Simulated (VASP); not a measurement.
# Mg4S (I4/m) in VASP: single point with PBE

Aim: the single point of Mg4S with PBE.

Program: VASP 6.6.1. These are calculated values, not measurements. Logs are shortened: lines on timing, memory, paths and dates and some standing lists are left out, and cuts for length are marked.

### Step 1. The cell of the first run

It takes space group I4/m (No. 87, tetragonal). The conventional cell has a = 7.949 Å, b = 7.949 Å, c = 3.343 Å, α = 90.00°, β = 90.00°, γ = 90.00°. Mg (site symmetry m) has 2 S at 2.76 Å and 10 Mg at 3.10 to 3.34 Å within 3.6 Å. Within 3.6 Å of S (site symmetry 4/m) lie 8 Mg at 2.76 Å and 2 S at 3.34 Å.

The cell was generated, and may not be a known phase.

### Step 2. Single point, PBE

File INCAR:

```
SYSTEM = Mg4S
ALGO = Normal
EDIFF = 1E-6
ENCUT = 600
GGA = PE
GGA_COMPAT = .False.
ISIF = 2
ISMEAR = 0
LASPH = .True.
LCHARG = .False.
LREAL = .False.
LWAVE = .False.
NBANDS = 15
NELM = 120
PREC = Accurate
SIGMA = 0.2
```

File KPOINTS:

```
k-points
0
Gamma
  5 5 5
  0 0 0
```

File POSCAR:

```
Mg4S
1.0
   -3.9742736348      3.9742736348      1.6716563758
    3.9742736348     -3.9742736348      1.6716563758
    3.9742736348      3.9742736348     -1.6716563758
Mg S
4 1
Direct
    0.5755444065      0.2347379054      0.8102823119
    0.7652620946      0.5755444065      0.3408065012
    0.4244555935      0.7652620946      0.1897176881
    0.2347379054      0.4244555935      0.6591934988
    0.0000000000      0.0000000000      0.0000000000
```

Potentials or basis: VASP PAW PBE potentials, release 64 (Mg, S).

Run with:

```bash
$ cat potpaw_PBE.64/Mg/POTCAR potpaw_PBE.64/S/POTCAR > POTCAR
$ mpirun -np 1 vasp_std > vasp.out
```

OUTCAR:

```text
SYSTEM = Mg4S
   EDIFF = 1E-6
   ENCUT = 600
   GGA = PE
   ISIF = 2
   ISMEAR = 0
   LASPH = .True.
   LREAL = .False.
   NELM = 120
   PREC = Accurate

 ion  position               nearest neighbor table
   1  0.576  0.235  0.810-   5 2.76   5 2.76   4 3.10   2 3.10   2 3.24   2 3.24   4 3.24   4 3.24
                             3 3.25   3 3.25
   2  0.765  0.576  0.341-   5 2.76   5 2.76   3 3.10   1 3.10   1 3.24   1 3.24   3 3.24   3 3.24
                             4 3.25   4 3.25
   3  0.424  0.765  0.190-   5 2.76   5 2.76   2 3.10   4 3.10   4 3.24   4 3.24   2 3.24   2 3.24
                             1 3.25   1 3.25
   4  0.235  0.424  0.659-   5 2.76   5 2.76   1 3.10   3 3.10   3 3.24   3 3.24   1 3.24   1 3.24
                             2 3.25   2 3.25
   5  0.000  0.000  0.000-   3 2.76   1 2.76   1 2.76   3 2.76   2 2.76   4 2.76   4 2.76   2 2.76

  LATTYP: Found a body centered tetragonal cell.
 ALAT       =     7.9485472696
 C/A-ratio  =     0.4206193457

  Lattice vectors:

 A1 = (  -3.9742736348,   3.9742736348,   1.6716563758)
 A2 = (   3.9742736348,  -3.9742736348,   1.6716563758)
 A3 = (   3.9742736348,   3.9742736348,  -1.6716563758)

Analysis of symmetry for initial positions (statically):
=====================================================================
 Subroutine PRICEL returns:
 Original cell was already a primitive cell.

 Routine SETGRP: Setting up the symmetry group for a
 body centered tetragonal supercell.

 Subroutine GETGRP returns: Found  8 space group operations
 (whereof  8 operations were pure point group operations)
 out of a pool of 16 trial point group operations.

The static configuration has the point symmetry C_4h.

Analysis of symmetry for dynamics (positions and initial velocities):
=====================================================================
 Subroutine PRICEL returns:
 Original cell was already a primitive cell.

 Routine SETGRP: Setting up the symmetry group for a
 body centered tetragonal supercell.

 Subroutine GETGRP returns: Found  8 space group operations
 (whereof  8 operations were pure point group operations)
 out of a pool of 16 trial point group operations.

The dynamic configuration has the point symmetry C_4h.

 Subroutine INISYM returns: Found  8 space group operations
 (whereof  8 operations are pure point group operations),
 and found     1 'primitive' translations

----------------------------------------------------------------------------------------

                                     Primitive cell

  volume of cell :     105.6143

  direct lattice vectors                    reciprocal lattice vectors
    -3.974273635  3.974273635  1.671656376     0.000000000  0.125809153  0.299104533
     3.974273635 -3.974273635  1.671656376     0.125809153  0.000000000  0.299104533
     3.974273635  3.974273635 -1.671656376     0.125809153  0.125809153  0.000000000

  length of vectors
     5.863798844  5.863798844  5.863798844     0.324486463  0.324486463  0.177921011

  position of ions in fractional coordinates (direct lattice)
     0.575544407  0.234737905  0.810282312
     0.765262095  0.575544407  0.340806501
     0.424455593  0.765262095  0.189717688
     0.234737905  0.424455593  0.659193499
     0.000000000  0.000000000  0.000000000

  ion indices of the primitive-cell ions
   primitive index   ion index
                 1           1
                 2           2
                 3           3
                 4           4
                 5           5

----------------------------------------------------------------------------------------

 KPOINTS: k-points

Automatic generation of k-mesh.
 Grid dimensions read from file:
 generate k-points for:    5    5    5

 Generating k-lattice:

  Cartesian coordinates                     Fractional coordinates (reciprocal lattice)
     0.000000000  0.025161831  0.059820907     0.200000000  0.000000000  0.000000000
     0.025161831  0.000000000  0.059820907     0.000000000  0.200000000  0.000000000
     0.025161831  0.025161831  0.000000000     0.000000000  0.000000000  0.200000000

  Length of vectors
     0.064897293  0.064897293  0.035584202

  Shift w.r.t. Gamma in fractional coordinates (k-lattice)
     0.000000000  0.000000000  0.000000000

 Subroutine IBZKPT returns following result:
 ===========================================

 Found     21 irreducible k-points:

 Following reciprocal coordinates:
            Coordinates               Weight
  0.000000  0.000000  0.000000      1.000000
  0.200000  0.000000 -0.000000      8.000000
  0.400000  0.000000 -0.000000      8.000000
  0.200000  0.200000 -0.000000      8.000000
  0.400000  0.200000  0.000000      8.000000
 -0.200000 -0.400000  0.000000      8.000000
[... 13 lines left out ...]
 -0.400000  0.400000  0.400000      4.000000
 -0.400000 -0.400000  0.400000      2.000000
   k-points           NKPTS =     21   k-points in BZ     NKDIM =     21   number of bands    NBANDS=     15
   number of dos      NEDOS =    301   number of ions     NIONS =      5
   total plane-waves  NPLWV = 110592
   dimension x,y,z NGX =    48 NGY =   48 NGZ =   48
   dimension x,y,z NGXF=    96 NGYF=   96 NGZF=   96
   ions per type =               4   1
   NGX,Y,Z   is equivalent  to a cutoff of  13.61, 13.61, 13.61 a.u.
   NGXF,Y,Z  is equivalent  to a cutoff of  27.22, 27.22, 27.22 a.u.
 SYSTEM =  Mg4S
   PREC   = accura    normal or accurate (medium, high low for compatibility)
   ISTART =      0    job   : 0-new  1-cont  2-samecut
   ICHARG =      2    charge: 1-file 2-atom 10-const
   ISPIN  =      1    spin polarized calculation?
   LNONCOLLINEAR =      F non collinear calculations
   LSORBIT =      F    spin-orbit coupling
   LASPH  =      T    aspherical Exc in radial PAW
   ENCUT  =  600.0 eV  44.10 Ry    6.64 a.u.  11.71 11.71 11.71*2*pi/ulx,y,z
   NELM   =    120;   NELMIN=  2; NELMDL= -5     # of ELM steps
   EDIFF  = 0.1E-05   stopping-criterion for ELM
   LREAL  =      F    real-space projection
   EDIFFG = 0.1E-04   stopping-criterion for IOM
   NSW    =      0    number of steps for IOM
   IBRION =     -1    ionic relax: 0-MD 1-quasi-New 2-CG
   NFREE  =      0    steps in history (QN), initial steepest desc. (CG)
   ISIF   =      2    stress and relaxation
   ISYM   =      2    0-nonsym 1-usesym 2-fastsym
   POTIM  = 0.5000    time-step for ionic-motion
   TEBEG  =    0.0;   TEEND  =   0.0 temperature during run
   PSTRESS=    0.0 pullay stress
   NELECT =      14.0000    total number of electrons
   NUPDOWN=      -1.0000    fix difference up-down
   EMIN   =  10.00;   EMAX   =-10.00  energy-range for DOS
   EFERMI =   0.00;   METHOD = LEGACY
   ISMEAR =     0;   SIGMA  =   0.20  broadening in eV -4-tet -1-fermi 0-gaus
   EFERMI_NEDOS =   21; number of points for ismear=-14 and -15
   IALGO  =     38    algorithm
   IMIX   =      4    mixing-type and parameters
     AMIX     =   0.40;   BMIX     =  1.00
     AMIX_MAG =   1.60;   BMIX_MAG =  1.00
  volume/ion in A,a.u.               =      21.12       142.54
  Fermi-wavevector in a.u.,A,eV,Ry     =   0.834725  1.577401  9.480071  0.696766
  Thomas-Fermi vector in A             =   1.948164
   LORBIT       =      0    0 simple, 1 ext, 2 COOP (PROOUT), +10 PAW based schemes
   GGA     = PE    functional components
   LHFCALC =     F    Hartree Fock is set to
   AEXX    =    0.0000 exact exchange contribution
   IVDW    =     0    specifies the selected vdW correction
   LEPSILON=     F    determine dielectric tensor
   LRPA    =     F    only Hartree local field effects (RPA)
 non-spin polarized calculation
 Gauss-broadening in eV      SIGMA  =   0.20
  energy-cutoff  :      600.00
  volume of cell :      105.61
 maximum number of plane-waves:      3547
   NGX = 23   NGY = 23   NGZ = 23

 number of electron      14.0000000 magnetization

 Free energy of the ion-electron system (eV)
  ---------------------------------------------------
  ext. energy  EPLUGINS =         0.00000000
  ---------------------------------------------------
  free energy    TOTEN  =       -11.69727173 eV

  energy without entropy =      -11.65160438  energy(sigma->0) =      -11.67443806

 E-fermi :   3.3986     XC(G=0):  -8.8759

 val. band max:        3.3408926510   @ k =   0.2000   0.0000  -0.0000
 cond. band min:       3.4087471897   @ k =  -0.2000  -0.2000   0.2000
 fundamental gap:      0.0678545386
 Fermi energy:         3.3986324196

 k-point     1 :       0.0000    0.0000    0.0000
  band No.  band energies     occupation
      1     -10.1722      2.00000
      2      -1.7811      2.00000
      3      -1.5181      2.00000
      4      -1.5181      2.00000
      5       1.1116      2.00000
      6       1.8268      2.00000
      7       3.8577      0.00117
      8       3.8577      0.00117
      9       4.3930      0.00000
     10       5.7411      0.00000
     11       7.8172      0.00000
     12       9.8377      0.00000
     13       9.8377      0.00000
     14      10.4815      0.00000
     15      10.4815      0.00000

 k-point     2 :       0.2000    0.0000   -0.0000
  band No.  band energies     occupation
      1      -9.8915      2.00000
      2      -1.7795      2.00000
      3      -1.2787      2.00000
      4      -0.7581      2.00000
      5       0.2397      2.00000
      6       1.7721      2.00000
      7       3.3409      1.31693
      8       4.3454      0.00000
      9       5.5081      0.00000
     10       6.3810      0.00000
     11       6.6806      0.00000
     12       6.9134      0.00000
     13       8.3621      0.00000
     14       9.8176      0.00000
     15       9.9220      0.00000
[... 311 lines left out ...]
      3      -2.4226      2.00000
      4      -0.4076      2.00000
      5       1.7998      2.00000
      6       2.1231      2.00000
      7       2.5639      2.00000
      8       4.8343      0.00000
      9       6.5992      0.00000
     10       7.0030      0.00000
     11       7.6080      0.00000
     12       7.8357      0.00000
     13       9.2673      0.00000
     14       9.7679      0.00000
     15      10.3924      0.00000

 k-point    21 :      -0.4000   -0.4000    0.4000
  band No.  band energies     occupation
      1      -9.8410      2.00000
      2      -2.0487      2.00000
      3      -2.0487      2.00000
      4      -0.2002      2.00000
      5      -0.1374      2.00000
      6       2.9094      1.99946
      7       2.9094      1.99946
      8       5.1876      0.00000
      9       6.3466      0.00000
     10       7.5019      0.00000
     11       8.1071      0.00000
     12       8.1071      0.00000
     13       8.2197      0.00000
     14       9.0025      0.00000
     15       9.0025      0.00000

------------------------ aborting loop because EDIFF is reached ----------------------------------------

  FORCE on cell =-STRESS in cart. coord.  units (eV):
  Direction    XX          YY          ZZ          XY          YZ          ZX
  --------------------------------------------------------------------------------------
  -------------------------------------------------------------------------------------
  Total        0.0895306      0.0895306     -0.1341682     -0.0000001      0.0000000     -0.0000000
  in kB        1.3581867      1.3581867     -2.0353439     -0.0000012      0.0000000     -0.0000000
  external PRESSURE =       0.2270099 kB  Pullay stress =       0.0000000 kB

 VOLUME and BASIS-vectors are now :
 -----------------------------------------------------------------------------
  energy-cutoff  :      600.00
  volume of cell :      105.61
      direct lattice vectors                 reciprocal lattice vectors
    -3.974273635  3.974273635  1.671656376     0.000000000  0.125809153  0.299104533
     3.974273635 -3.974273635  1.671656376     0.125809153  0.000000000  0.299104533
     3.974273635  3.974273635 -1.671656376     0.125809153  0.125809153  0.000000000

 POSITION                                       TOTAL-FORCE (eV/Angst)
 -----------------------------------------------------------------------------------
      1.86583      4.57474      0.00000        -0.003695     -0.006723     -0.000000
      0.60047      2.10845      1.67166        -0.006723      0.003695      0.000000
      2.10845     -0.60047      1.67166         0.003695      0.006723      0.000000
      3.37381      1.86583      0.00000         0.006723     -0.003695      0.000000
      0.00000      0.00000      0.00000         0.000000     -0.000000     -0.000000
 -----------------------------------------------------------------------------------
    total drift:                                0.000000      0.000000     -0.000000

  FREE ENERGIE OF THE ION-ELECTRON SYSTEM (eV)
  ---------------------------------------------------
  free  energy   TOTEN  =       -11.6972717318 eV

  energy  without entropy=      -11.6516043826  energy(sigma->0) =      -11.67443806
```

Run time: 99 s. Hardware: 1 thread of Intel Xeon 8481C, shared host; peak memory 0.32 GiB.

What came out:

- Free energy: -11.6973 eV
- Pressure: 0.0 GPa
- Largest force: 0.008 eV/Å
- Band gap on the k mesh: zero (bands 7 and 8 overlap by 0.57 eV)

Forces on the atoms (eV/Å):
```
Mg  -0.004 -0.007  0.000
Mg  -0.007  0.004  0.000
Mg   0.004  0.007  0.000
Mg   0.007 -0.004  0.000
S    0.000  0.000  0.000
```

Levels at points of the mesh, in eV from the Fermi level:
```csv
k point,band 3,band 4,band 5,band 6,band 7,band 8,band 9,band 10,band 11,band 12
"(0.00, 0.00, 0.00)",-4.92,-4.92,-2.29,-1.57,0.46,0.46,0.99,2.34,4.42,6.44
```

Caveat: the k points lie up to 0.41 Å⁻¹ apart, too coarse for converged energies and pressures of a metal; semilocal functionals underestimate gaps, and a narrow one can read as zero.

The gap in the log of VASP goes by the Fermi energy; the results here count the filled bands.